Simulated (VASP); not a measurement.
Wanted: the native input for a VASP 6.6.1 run.

* Task: electric field gradients
* Functional: PBE
* Potentials or basis: VASP PAW PBE potentials, release 64 (Lu)
* Cutoff: 520 eV
* k mesh: 13 × 13 × 13
* Occupations: fermi-dirac, width 0.03 eV
* Spin: no spin polarisation
* Dipole correction: no
* Further INCAR settings: ALGO = Normal; EDIFF = 1e-08; NBANDS = 18

The structure of Lu lies in POSCAR:

```
Lu
1.0
    3.2345446773      0.0000000000      0.0000000000
    0.0000000000      3.2345446773      0.0000000000
    0.0000000000      0.0000000000      3.2345446773
Lu
1
Direct
    0.0000000000      0.0000000000      0.0000000000
```

This isn't the form of Lu at room conditions, which is hcp.

The input as run:

INCAR

```
PREC = Accurate
ENCUT = 520
EDIFF = 1E-8
ISMEAR = -1
SIGMA = 0.03
LREAL = F
LASPH = T
NELM = 100
ALGO = Normal
ISIF = 2
LWAVE = F
LCHARG = F
GGA = PE
LEFG = T
NBANDS = 18
```

KPOINTS

```
Automatic mesh
0
Gamma
  13 13 13
```

Potentials or basis: VASP PAW PBE potentials, release 64 (Lu).

Run with:

```bash
$ cat potpaw_PBE.64/Lu/POTCAR > POTCAR
$ mpirun -np 1 vasp_std > vasp.out
```

It gave:

```json
{"Pressure": "-0.8 GPa", "Band gap on the k mesh": "zero (an odd number of electrons rules out a gap without spin polarisation)", "Largest electric field gradient by atom": "under 0.05 V/Å² on every atom"}
```

Caveat: spin-orbit coupling is left out, which moves the levels of the heavy elements.

It took 19 s on 1 thread of Intel Xeon 8481C, with other jobs on the host, peak memory 0.18 GiB.
